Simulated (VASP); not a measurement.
# Y2Si3O (P6/mmm) in VASP: settings compared

The runs below take Y2Si3O through single point, with PBE+D3(BJ), PBE.

Everything below comes from runs of VASP 6.6.1. Logs are shortened: lines on timing, memory, paths and dates and some standing lists are left out, and cuts for length are marked.

### Step 1. The cell of the first run

The structure is hexagonal, space group P6/mmm (No. 191). Conventional cell: a = 5.544 Å, b = 5.544 Å, c = 4.812 Å, α = 90.00°, β = 90.00°, γ = 120.00°. Y (site symmetry -6m2) has 6 Si at 2.89 Å and 3 Y at 3.20 Å within 3.8 Å. Within 3.7 Å of Si (site symmetry mmm) lie 4 Si at 2.77 Å and 2 O at 2.77 Å and 4 Y at 2.89 Å. O (site symmetry 6/mmm) has 6 Si at 2.77 Å within 3.7 Å.

### Step 2. Single point, PBE+D3(BJ)

File INCAR:

```
PREC = Accurate ; ENCUT = 600
EDIFF = 1E-6 ; ISMEAR = 0
SIGMA = 0.1 ; LREAL = F
LASPH = T ; NELM = 120
ALGO = Normal ; ISIF = 2
LWAVE = F ; LCHARG = T
GGA = PE ; IVDW = 12
LELF = T ; LVHAR = T
NBANDS = 29 ; GGA_COMPAT = F
```

File KPOINTS:

```
Automatic mesh
0
Gamma
  12 12 8
```

File POSCAR:

```
Y2Si3O
1.0
    5.5444974191      0.0000000000      0.0000000000
   -2.7722487095      4.8016756161      0.0000000000
    0.0000000000      0.0000000000      4.8119549200
Y Si O
2 3 1
Direct
    0.3333333333      0.6666666667      0.5000000000
    0.6666666667      0.3333333333      0.5000000000
    0.5000000000      0.0000000000      0.0000000000
    0.0000000000      0.5000000000      0.0000000000
    0.5000000000      0.5000000000      0.0000000000
    0.0000000000      0.0000000000      0.0000000000
```

Potentials or basis: VASP PAW PBE potentials, release 64 (Y_sv, Si, O).

Started as:

```
$ cat potpaw_PBE.64/Y_sv/POTCAR potpaw_PBE.64/Si/POTCAR potpaw_PBE.64/O/POTCAR > POTCAR
$ mpirun -np 1 vasp_std > vasp.out
```

OUTCAR:

```text
PREC = Accurate
   ENCUT = 600
   EDIFF = 1E-6
   ISMEAR = 0
   LREAL = F
   LASPH = T
   NELM = 120
   ISIF = 2
   GGA = PE
   IVDW = 12
 IVDW          = 12

 ion  position               nearest neighbor table
   1  0.333  0.667  0.500-   3 2.89   3 2.89   4 2.89   4 2.89   5 2.89   5 2.89   2 3.20   2 3.20
                             2 3.20
   2  0.667  0.333  0.500-   3 2.89   3 2.89   4 2.89   4 2.89   5 2.89   5 2.89   1 3.20   1 3.20
                             1 3.20
   3  0.500  0.000  0.000-   5 2.77   5 2.77   4 2.77   4 2.77   1 2.89   2 2.89   1 2.89   2 2.89

   4  0.000  0.500  0.000-   3 2.77   3 2.77   5 2.77   5 2.77   1 2.89   2 2.89   1 2.89   2 2.89

   5  0.500  0.500  0.000-   3 2.77   3 2.77   4 2.77   4 2.77   1 2.89   2 2.89   1 2.89   2 2.89

   6  0.000  0.000  0.000-

  LATTYP: Found a hexagonal cell.
 ALAT       =     5.5444974191
 C/A-ratio  =     0.8678793687

  Lattice vectors:

 A1 = (   5.5444974191,   0.0000000000,   0.0000000000)
 A2 = (  -2.7722487095,   4.8016756161,   0.0000000000)
 A3 = (   0.0000000000,   0.0000000000,   4.8119549200)

Analysis of symmetry for initial positions (statically):
=====================================================================
 Subroutine PRICEL returns:
 Original cell was already a primitive cell.

 Routine SETGRP: Setting up the symmetry group for a
 hexagonal supercell.

 Subroutine GETGRP returns: Found 24 space group operations
 (whereof 24 operations were pure point group operations)
 out of a pool of 24 trial point group operations.

The static configuration has the point symmetry D_6h.

Analysis of symmetry for dynamics (positions and initial velocities):
=====================================================================
 Subroutine PRICEL returns:
 Original cell was already a primitive cell.

 Routine SETGRP: Setting up the symmetry group for a
 hexagonal supercell.

 Subroutine GETGRP returns: Found 24 space group operations
 (whereof 24 operations were pure point group operations)
 out of a pool of 24 trial point group operations.

The dynamic configuration has the point symmetry D_6h.

 Subroutine INISYM returns: Found 24 space group operations
 (whereof 24 operations are pure point group operations),
 and found     1 'primitive' translations

----------------------------------------------------------------------------------------

                                     Primitive cell

  volume of cell :     128.1081

  direct lattice vectors                    reciprocal lattice vectors
     5.544497419  0.000000000  0.000000000     0.180358998  0.104130316  0.000000000
    -2.772248709  4.801675616  0.000000000     0.000000000  0.208260632  0.000000000
     0.000000000  0.000000000  4.811954920     0.000000000  0.000000000  0.207815746

  length of vectors
     5.544497419  5.544497419  4.811954920     0.208260632  0.208260632  0.207815746

  position of ions in fractional coordinates (direct lattice)
     0.333333333  0.666666667  0.500000000
     0.666666667  0.333333333  0.500000000
     0.500000000  0.000000000  0.000000000
     1.000000000  0.500000000  0.000000000
     0.500000000  0.500000000  0.000000000
     0.000000000  0.000000000  0.000000000

  ion indices of the primitive-cell ions
   primitive index   ion index
                 1           1
                 2           2
                 3           3
                 4           4
                 5           5
                 6           6

----------------------------------------------------------------------------------------

 KPOINTS: Automatic mesh

Automatic generation of k-mesh.
 Grid dimensions read from file:
 generate k-points for:   12   12    8

 Generating k-lattice:

  Cartesian coordinates                     Fractional coordinates (reciprocal lattice)
     0.015029917  0.008677526  0.000000000     0.083333333  0.000000000  0.000000000
     0.000000000  0.017355053  0.000000000     0.000000000  0.083333333  0.000000000
     0.000000000  0.000000000  0.025976968     0.000000000  0.000000000  0.125000000

  Length of vectors
     0.017355053  0.017355053  0.025976968

  Shift w.r.t. Gamma in fractional coordinates (k-lattice)
     0.000000000  0.000000000  0.000000000

 Subroutine IBZKPT returns following result:
 ===========================================

 Found     95 irreducible k-points:

 Following reciprocal coordinates:
            Coordinates               Weight
  0.000000  0.000000  0.000000      1.000000
  0.083333  0.000000  0.000000      6.000000
  0.166667 -0.000000  0.000000      6.000000
  0.250000 -0.000000  0.000000      6.000000
  0.333333  0.000000  0.000000      6.000000
  0.416667  0.000000  0.000000      6.000000
[... 16 lines left out ...]
  0.250000 -0.000000  0.125000     12.000000
  0.333333  0.000000  0.125000     12.000000
 [... further k-points ...]
[... 61 lines left out ...]
  ext. energy  EPLUGINS =         0.00000000
  ---------------------------------------------------
  free energy    TOTEN  =       -33.72361408 eV

  energy without entropy =      -33.71145883  energy(sigma->0) =      -33.71753646

 E-fermi :   4.0470     XC(G=0):  -9.6019

 val. band max:        4.0430329998   @ k =   0.2500   0.2500   0.0000
 cond. band min:       4.0600398103   @ k =   0.5000  -0.0000   0.1250
 fundamental gap:      0.0170068105
 Fermi energy:         4.0470329645

 k-point     1 :       0.0000    0.0000    0.0000
  band No.  band energies     occupation
      1     -38.0062      2.00000
      2     -37.8773      2.00000
      3     -18.3584      2.00000
      4     -18.3584      2.00000
      5     -18.0831      2.00000
      6     -17.8970      2.00000
[... 21 lines left out ...]
     28       7.1870      0.00000
     29       9.6122      0.00000

 k-point     2 :       0.0833    0.0000    0.0000
  band No.  band energies     occupation
      1     -38.0042      2.00000
      2     -37.8792      2.00000
      3     -18.3617      2.00000
      4     -18.3515      2.00000
      5     -18.0803      2.00000
      6     -17.8999      2.00000
[... 21 lines left out ...]
     28       7.2989      0.00000
     29       9.7236      0.00000

 k-point     3 :       0.1667   -0.0000    0.0000
  band No.  band energies     occupation
      1     -37.9986      2.00000
      2     -37.8850      2.00000
      3     -18.3704      2.00000
      4     -18.3316      2.00000
      5     -18.0723      2.00000
      6     -17.9082      2.00000
[... 21 lines left out ...]
     28       7.5564      0.00000
     29       9.6999      0.00000

 k-point     4 :       0.2500   -0.0000    0.0000
  band No.  band energies     occupation
      1     -37.9899      2.00000
      2     -37.8938      2.00000
      3     -18.3820      2.00000
      4     -18.3015      2.00000
      5     -18.0597      2.00000
      6     -17.9210      2.00000
[... 21 lines left out ...]
     28       7.8902      0.00000
     29       9.3770      0.00000

 k-point     5 :       0.3333    0.0000    0.0000
  band No.  band energies     occupation
      1     -37.9792      2.00000
      2     -37.9048      2.00000
      3     -18.3931      2.00000
      4     -18.2664      2.00000
      5     -18.0442      2.00000
      6     -17.9368      2.00000
[... 21 lines left out ...]
     28       8.2720      0.00000
     29       9.0137      0.00000
[... 510 lines left out ...]
     28       7.8483      0.00000
     29       8.7152      0.00000

 k-point    22 :       0.1667   -0.0000    0.1250
  band No.  band energies     occupation
      1     -37.9985      2.00000
      2     -37.8849      2.00000
      3     -18.3696      2.00000
      4     -18.3308      2.00000
      5     -18.0808      2.00000
      6     -17.9128      2.00000
[... 21 lines left out ...]
     28       8.0034      0.00000
     29       8.5939      0.00000

 k-point    23 :       0.2500   -0.0000    0.1250
  band No.  band energies     occupation
      1     -37.9898      2.00000
      2     -37.8938      2.00000
      3     -18.3811      2.00000
      4     -18.3007      2.00000
      5     -18.0679      2.00000
      6     -17.9259      2.00000
[... 21 lines left out ...]
     28       8.2368      0.00000
     29       8.4187      0.00000

 k-point    24 :       0.3333    0.0000    0.1250
  band No.  band energies     occupation
      1     -37.9791      2.00000
      2     -37.9047      2.00000
      3     -18.3922      2.00000
      4     -18.2656      2.00000
      5     -18.0520      2.00000
      6     -17.9421      2.00000
[... 21 lines left out ...]
     28       8.2066      0.00000
     29       8.5129      0.00000

 [... further k-points ...]

------------------------ aborting loop because EDIFF is reached ----------------------------------------

 Edisp (eV)   -1.77670

 E8    (eV) :    -0.8041

  FORCE on cell =-STRESS in cart. coord.  units (eV):
  Direction    XX          YY          ZZ          XY          YZ          ZX
  --------------------------------------------------------------------------------------
  -------------------------------------------------------------------------------------
  Total      -0.26370    -0.26370    -0.29100    -0.00000     0.00000    -0.00000
  in kB      -3.29799    -3.29799    -3.63944    -0.00000     0.00000    -0.00000
  external pressure =       -3.41 kB  Pullay stress =        0.00 kB

 VOLUME and BASIS-vectors are now :
 -----------------------------------------------------------------------------
  energy-cutoff  :      600.00
  volume of cell :      128.11
      direct lattice vectors                 reciprocal lattice vectors
     5.544497419  0.000000000  0.000000000     0.180358998  0.104130316  0.000000000
    -2.772248709  4.801675616  0.000000000     0.000000000  0.208260632  0.000000000
     0.000000000  0.000000000  4.811954920     0.000000000  0.000000000  0.207815746

 POSITION                                       TOTAL-FORCE (eV/Angst)
 -----------------------------------------------------------------------------------
     -0.00000      3.20112      2.40598         0.000000     -0.000000     -0.000000
      2.77225      1.60056      2.40598        -0.000000      0.000000      0.000000
      2.77225      0.00000      0.00000         0.000000     -0.000000      0.000000
     -1.38612      2.40084      0.00000         0.000000     -0.000000      0.000000
      1.38612      2.40084      0.00000         0.000000     -0.000000      0.000000
      0.00000      0.00000      0.00000         0.000000     -0.000000      0.000000
 -----------------------------------------------------------------------------------
    total drift:                               -0.000000      0.000000     -0.000000

  FREE ENERGIE OF THE ION-ELECTRON SYSTEM (eV)
  ---------------------------------------------------
  free  energy   TOTEN  =       -35.5003131816 eV

  energy  without entropy=      -35.4881579367  energy(sigma->0) =      -35.49423556
```

It took 10 min on 1 thread of Oxide Virtual Turin-like, shared host; peak memory 0.57 GiB.

Results:

| Item | Value |
| --- | --- |
| Free energy | -35.5003 eV |
| Pressure | -0.3 GPa |
| Band gap on the k mesh | zero (bands 20 and 21 overlap by 1.02 eV) |
| Dispersion energy per atom | -0.296 eV |

Caveat: three body term missing.

### Step 3. Single point, PBE+D3(BJ)

This run uses another cell than the first one, of 22.04 Å³/atom.

File INCAR:

```
PREC = Accurate
ENCUT = 600
EDIFF = 1E-6
ISMEAR = 0
SIGMA = 0.1
LREAL = False
LASPH = True
NELM = 120
ALGO = Normal
ISIF = 2
LWAVE = False
LCHARG = True
GGA = PE
IVDW = 12
LELF = True
LVHAR = True
NBANDS = 29
GGA_COMPAT = False
```

KPOINTS is that of step 2.

POSCAR: that of step 2 with these lines changed.

```diff
@@ -2,5 +2,5 @@
 1.0
-    5.5444974191      0.0000000000      0.0000000000
-   -2.7722487095      4.8016756161      0.0000000000
-    0.0000000000      0.0000000000      4.8119549200
+    5.6138725910      0.0000000000      0.0000000000
+   -2.8069362955      4.8617562774      0.0000000000
+    0.0000000000      0.0000000000      4.8444618380
 Y Si O
```

Potentials or basis: VASP PAW PBE potentials, release 64 (Y_sv, Si, O).

Started as:

```
$ cat potpaw_PBE.64/Y_sv/POTCAR potpaw_PBE.64/Si/POTCAR potpaw_PBE.64/O/POTCAR > POTCAR
$ mpirun -np 1 vasp_std > vasp.out
```

It took 8.4 min on 1 thread of Oxide Virtual Turin-like, shared host; peak memory 0.58 GiB.

Results (log left out):

| Item | Value |
| --- | --- |
| Free energy | -35.4679 eV |
| Pressure | -2.3 GPa |
| Band gap on the k mesh | zero (bands 20 and 21 overlap by 1.02 eV) |
| Dispersion energy per atom | -0.287 eV |

Stress tensor (GPa, compression positive):
```
-2.06  0.00  0.00
 0.00 -2.06  0.00
 0.00  0.00 -2.87
```

Levels at points of the mesh, in eV from the Fermi level:
```
           k point  band 16  band 17  band 18  band 19  band 20  band 21  band 22  band 23  band 24  band 25
(0.00, 0.00, 0.00)    -2.07    -1.22    -1.22    -0.86    -0.23     0.93     0.93     2.38     2.38     2.56
(0.50, 0.00, 0.00)    -1.71    -1.45    -1.19    -0.57    -0.28    -0.08     1.03     1.05     2.06     2.71
(0.00, 0.00, 0.50)    -3.59    -0.95    -0.11    -0.11     0.74     0.74     0.81     1.42     1.42     1.51
(0.50, 0.00, 0.50)    -1.73    -1.51    -1.33    -0.23     0.19     0.41     1.09     1.47     1.82     1.97
```

Caveat: three body term missing.

### Step 4. Single point, PBE, collinear spin, ferromagnetic start

This run uses another cell than the first one, of 18.79 Å³/atom.

File INCAR:

```
PREC = Accurate
ENCUT = 600
EDIFF = 1E-6
ISMEAR = 0
SIGMA = 0.1
LREAL = F
LASPH = T
NELM = 200
ALGO = Normal
ISIF = 2
LWAVE = F
LCHARG = F
ISPIN = 2
MAGMOM = 0 0 0 0 0 1
LORBIT = 11
LMAXMIX = 4
GGA = PE
NBANDS = 33
GGA_COMPAT = F
```

File KPOINTS:

```
Automatic mesh
0
Gamma
  6 6 4
```

File POSCAR:

```
Y2Si3O
1.0
    5.0487230700      0.0000000000      0.0000000000
   -2.5243615400      4.3723224400      0.0000000000
    0.0000000000      0.0000000000      5.1061805200
Y Si O
2 3 1
Direct
    0.3333333300      0.6666666700      0.5000000000
    0.6666666700      0.3333333300      0.5000000000
    0.5000000000      0.0000000000      0.0000000000
    0.0000000000      0.5000000000      0.0000000000
    0.5000000000      0.5000000000      0.0000000000
    0.0000000000      0.0000000000      0.0000000000
```

Started as:

```
$ cat potpaw_PBE.64/Y_sv/POTCAR potpaw_PBE.64/Si/POTCAR potpaw_PBE.64/O/POTCAR > POTCAR
$ mpirun -np 1 vasp_std > vasp.out
```

It took 3.1 min on 1 thread of Oxide Virtual Turin-like, shared host; peak memory 0.36 GiB.

Results (log left out):

* Free energy: -32.8543 eV
* Pressure: 7.6 GPa
* Band gap on the k mesh: zero (filled and empty bands overlap)
* Net moment: 0.00 μB per cell
* Valence electrons inside the program's atomic spheres: Y 9.94; Si 1.62; O 4.77

Stress tensor (GPa, compression positive):
```
11.87  0.00  0.00
 0.00 11.87  0.00
 0.00  0.00 -0.89
```

Levels at points of the mesh, in eV from the Fermi level:
Spin up:
```csv
k point,band 16,band 17,band 18,band 19,band 20,band 21,band 22,band 23,band 24,band 25
"(0.00, 0.00, 0.00)",-3.53,-1.64,-1.35,-1.35,-0.74,1.14,1.14,2.51,2.51,2.59
"(0.50, 0.00, 0.00)",-2.00,-1.79,-1.61,-0.90,-0.42,0.05,0.75,1.23,2.13,2.58
"(0.00, 0.00, 0.50)",-4.92,-1.52,-0.35,0.57,0.57,1.08,1.08,1.12,1.35,1.35
"(0.50, 0.00, 0.50)",-2.41,-1.99,-1.74,0.14,0.22,0.75,0.82,0.94,1.23,2.11
```
Spin down:
| k point | band 16 | band 17 | band 18 | band 19 | band 20 | band 21 | band 22 | band 23 | band 24 | band 25 |
| --- | --- | --- | --- | --- | --- | --- | --- | --- | --- | --- |
| (0.00, 0.00, 0.00) | -3.53 | -1.64 | -1.35 | -1.35 | -0.74 | 1.14 | 1.14 | 2.51 | 2.51 | 2.59 |
| (0.50, 0.00, 0.00) | -2.00 | -1.79 | -1.61 | -0.90 | -0.42 | 0.05 | 0.75 | 1.23 | 2.13 | 2.58 |
| (0.00, 0.00, 0.50) | -4.92 | -1.52 | -0.35 | 0.57 | 0.57 | 1.08 | 1.08 | 1.12 | 1.35 | 1.35 |
| (0.50, 0.00, 0.50) | -2.41 | -1.99 | -1.74 | 0.14 | 0.22 | 0.75 | 0.82 | 0.94 | 1.23 | 2.11 |

Caveat: the stress differs along the axes, from -1 to 12 GPa.

### Step 5. Single point, PBE, collinear spin, ferromagnetic start

This run uses another cell than the first one, of 22.04 Å³/atom.

File INCAR:

```
SYSTEM = Y2Si3O
PREC = Accurate ; ENCUT = 600
EDIFF = 1E-6 ; ISMEAR = 0
SIGMA = 0.1 ; LREAL = .FALSE.
LASPH = .TRUE. ; NELM = 200
ALGO = Normal ; ISIF = 2
LWAVE = .FALSE. ; LCHARG = .TRUE.
ISPIN = 2 ; MAGMOM = 0 0 0 0 0 1
LORBIT = 11 ; LMAXMIX = 4
GGA = PE ; LELF = .TRUE.
LVHAR = .TRUE. ; NBANDS = 33
GGA_COMPAT = .FALSE.
```

File KPOINTS:

```
Automatic mesh
0
G
  6 6 4
  0 0 0
```

File POSCAR:

```
Y2Si3O
1.0
    5.6138725910      0.0000000000      0.0000000000
   -2.8069362955      4.8617562774      0.0000000000
    0.0000000000      0.0000000000      4.8444618380
Y Si O
2 3 1
Direct
    0.3333333333      0.6666666667      0.5000000000
    0.6666666667      0.3333333333      0.5000000000
    0.5000000000      0.0000000000      0.0000000000
    0.0000000000      0.5000000000      0.0000000000
    0.5000000000      0.5000000000      0.0000000000
    0.0000000000      0.0000000000      0.0000000000
```

Started as:

```
$ cat potpaw_PBE.64/Y_sv/POTCAR potpaw_PBE.64/Si/POTCAR potpaw_PBE.64/O/POTCAR > POTCAR
$ mpirun -np 1 vasp_std > vasp.out
```

It took 6.3 min on 1 thread of Oxide Virtual Turin-like, shared host; peak memory 0.43 GiB.

The run converged. Its results:

- Free energy: -33.7436 eV
- Pressure: 0.0 GPa
- Band gap on the k mesh: zero (filled and empty bands overlap)
- Net moment: 0.00 μB per cell
- Valence electrons inside the program's atomic spheres: Y 9.75; Si 1.59; O 4.71

Stress tensor (GPa, compression positive):
```
 0.01  0.00  0.00
 0.00  0.01  0.00
 0.00  0.00 -0.08
```

Levels at points of the mesh, in eV from the Fermi level:
Spin up:
```
           k point  band 18  band 19  band 20  band 21  band 22  band 23
(0.00, 0.00, 0.00)    -1.24    -0.87    -0.25     0.91     0.91     2.37
(0.50, 0.00, 0.00)    -1.22    -0.59    -0.29    -0.10     1.00     1.03
(0.00, 0.00, 0.50)    -0.13    -0.13     0.71     0.71     0.80     1.41
(0.50, 0.00, 0.50)    -1.35    -0.24     0.16     0.38     1.07     1.45
```
Spin down:
```tsv
k point	band 17	band 18	band 19	band 20	band 21	band 22	band 23	band 24
(0.00, 0.00, 0.00)	-1.24	-1.24	-0.87	-0.25	0.91	0.91	2.37	2.37
(0.50, 0.00, 0.00)	-1.47	-1.22	-0.59	-0.30	-0.10	1.00	1.03	2.03
(0.00, 0.00, 0.50)	-0.97	-0.13	-0.13	0.71	0.71	0.80	1.41	1.41
(0.50, 0.00, 0.50)	-1.54	-1.35	-0.25	0.16	0.38	1.07	1.45	1.80
```

### Step 6. The runs side by side

```tsv
level	spin	cell	k mesh	gap on the mesh (eV)	pressure (GPa)	moment (μB)
PBE+D3(BJ)	off	a = 5.544, b = 5.544, c = 4.812 Å, angles 90.0, 90.0, 120.0°, 6 atoms	12 × 12 × 8	none	-0.3	-
PBE+D3(BJ)	off	a = 5.614, b = 5.614, c = 4.844 Å, angles 90.0, 90.0, 120.0°, 6 atoms	12 × 12 × 8	none	-2.3	-
PBE	collinear, ferromagnetic start	a = 5.049, b = 5.049, c = 5.106 Å, angles 90.0, 90.0, 120.0°, 6 atoms	6 × 6 × 4	none	7.6	0.00
PBE	collinear, ferromagnetic start	a = 5.614, b = 5.614, c = 4.844 Å, angles 90.0, 90.0, 120.0°, 6 atoms	6 × 6 × 4	none	0.0	0.00
```

Alike in all rows: task single point; potentials or basis VASP PAW PBE potentials, release 64 (Y_sv, Si, O); cutoff (eV) 600; smearing gaussian 0.1 eV.

Caveats: three body term missing (at least some runs); the stress differs along the axes, from -1 to 12 GPa (at least some runs).

Total energies depend on the potentials used, so only differences within one code and one set of settings carry meaning.

The gap in the log of VASP goes by the Fermi energy; the results here count the filled bands.